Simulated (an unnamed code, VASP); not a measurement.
## One calculation of Te2Mo, two programs

```
CELL_PARAMETERS angstrom
1.77831 1.02671 7.89486
-1.77831 1.02671 7.89486
0.00000 -2.05342 7.89486
ATOMIC_POSITIONS crystal
Mo 0.66678 0.66678 0.66678
Te 0.40976 0.40976 0.40976
Te 0.25713 0.25713 0.25713
```

Alike in both runs: functional PBE; k mesh 12 × 12 × 12; occupations gaussian, width 0.02 eV; no spin polarisation.

The unnamed code relaxed the structure, and its values are those at the end. VASP's run is a single point on that final structure, the one shown.

|  | VASP | unnamed code |
| --- | --- | --- |
| version | VASP 6.6.1 | unnamed code |
| potentials or method | VASP PAW PBE potentials, release 64 (Mo_sv, Te) | scalar-relativistic, plane waves, PAW |
| plane-wave cutoff (eV) | 500 | 420 |
| valence electrons in the cell | 26 | 46 |

The unnamed code gave:

* gap on the k mesh at the Fermi level (eV): 1.07
* least direct gap on the mesh (eV): 1.07
* pressure (GPa): 0.0
* rms of the force components (eV/Å): 0.002

Task: Which values does VASP return?

Result: gap on the k mesh at the Fermi level (eV): 1.07; least direct gap on the mesh (eV): 1.07; pressure (GPa): 0.0; rms of the force components (eV/Å): 0.008.

VASP's potentials hold 26 valence electrons a cell and the unnamed code's 46, so a difference there can come from the potentials and not from the codes.

Neither program's run includes spin-orbit coupling.

Run times:

|  | unnamed code | VASP |
| --- | --- | --- |
| wall time | 59 s | not given |
| run on | 1 thread | 1 core |
| processor | Intel Xeon Platinum 8488C (Sapphire Rapids) | virtual AMD Turin |
| launch command | `dft run input.yaml --threads 1 --pin off --max-ram 2560MiB --backend cpu --events-out ev --progress --plain --runs-dir out` | `mpirun -np 1 vasp_std > vasp.out` |

Each time is that of a single run on a shared host, so it is rough. The unnamed code's time covers its whole relaxation, of 2 steps. The unnamed code was a development build. These times show the scale of the cost.
